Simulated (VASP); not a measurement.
**BaGa2H2: single point with LDA**

BaGa2H2:

```
Ba Ga H
1.0
     4.52860    0.00000    0.00000
    -2.26430    3.92188    0.00000
     0.00000    0.00000    4.89910
Ba Ga H
1 2 2
Direct
  0.00000 0.00000 0.00000
  0.33333 0.66667 0.46800
  0.66667 0.33333 0.53200
  0.33333 0.66667 0.12320
  0.66667 0.33333 0.87680
```

```json
{"Program": "VASP 6.6.1", "Task": "single point", "Functional": "LDA", "Potentials or basis": "VASP PAW LDA potentials, release 64 (Ba_sv, Ga_d, H)", "Cutoff": "520 eV", "k mesh": "15 × 15 × 12", "Occupations": "gaussian, width 0.15 eV", "Spin": "no spin polarisation"}
```

| Quantity | Value |
| --- | --- |
| Pressure | -3.0 GPa |
| Largest force | 0.051 eV/Å |
| Band gap on the k mesh | zero (bands 19 and 20 overlap by 0.65 eV) |

Forces in eV/Å, atoms in the order of the input:
```
Ba   0.000  0.000  0.000
Ga   0.000  0.000  0.051
Ga   0.000  0.000 -0.051
H    0.000  0.000  0.048
H    0.000  0.000 -0.048
```

Stress tensor (GPa, compression positive):
```
-3.16  0.00  0.00
 0.00 -3.16  0.00
 0.00  0.00 -2.80
```

Levels at points of the mesh, in eV from the Fermi level:
| k point | band 15 | band 16 | band 17 | band 18 | band 19 | band 20 | band 21 | band 22 | band 23 | band 24 |
| --- | --- | --- | --- | --- | --- | --- | --- | --- | --- | --- |
| (0.00, 0.00, 0.00) | -9.28 | -4.55 | -3.26 | -0.53 | -0.53 | 0.39 | 3.55 | 3.80 | 3.80 | 3.85 |
| (0.00, 0.00, 0.50) | -8.09 | -6.50 | -2.16 | 0.02 | 0.46 | 0.46 | 1.33 | 1.33 | 2.00 | 2.00 |

Run time: 3.7 min on 1 thread of Intel(R) Xeon(R) 6975P-C (Granite Rapids), on a shared host, peak memory 0.67 GiB.

Caveat: the cell stands under tension; spin-orbit coupling is left out, which moves the levels of the heavy elements.
